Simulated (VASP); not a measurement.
Here is a VASP 6.6.1 calculation.

Contents of INCAR:

```
ALGO     = Normal         # electronic algorithm
EDIFF    = 1E-6           # SCF threshold, eV
ENCUT    = 600            # plane-wave cutoff, eV
GGA      = PE             # functional
GGA_COMPAT= False        
ISIF     = 2              # what is computed and relaxed
ISMEAR   = 0              # smearing method
LASPH    = True           # aspherical terms in the spheres
LCHARG   = False          # write CHGCAR
LREAL    = False          # projectors in reciprocal space
LWAVE    = False          # write WAVECAR
NBANDS   = 34             # bands
NELM     = 120            # most SCF steps
PREC     = Accurate       # precision mode
SIGMA    = 0.02           # smearing width, eV
```

KPOINTS

```
k-points
0
Gamma
  6 6 6
```

Contents of POSCAR:

```
Hf3N4
1.0
    1.7069906516      0.9855315122      8.4492368324
   -1.7069906516      0.9855315122      8.4492368324
    0.0000000000     -1.9710630244      8.4492368323
Hf N
3 4
Direct
    0.2220309939      0.2220309939      0.2220309939
    0.7779690061      0.7779690061      0.7779690061
    0.0000000000      0.0000000000      0.0000000000
    0.6219140974      0.6219140974      0.6219140974
    0.8677383333      0.8677383333      0.8677383333
    0.1322616667      0.1322616667      0.1322616667
    0.3780859026      0.3780859026      0.3780859026
```

Potentials or basis: VASP PAW PBE potentials, release 64 (Hf_pv, N).

Launch:

```bash
$ cat potpaw_PBE.64/Hf_pv/POTCAR potpaw_PBE.64/N/POTCAR > POTCAR
$ mpirun -np 1 vasp_std > vasp.out
```

(1) Predict the pressure.

(2) Estimate the band gap on the k mesh.

(3) What does it give for the largest force?

Answers

(1) -2.1 GPa.

(2) 1.07 eV (least direct gap 1.55 eV).

(3) 0.091 eV/Å.

Caveat: spin-orbit coupling is left out, which moves the levels of the heavy elements.

Cost: the PBE single point behind this (7 atoms in its input) took 19 min on one MPI rank of AMD EPYC 7R13. The host was shared with other jobs.
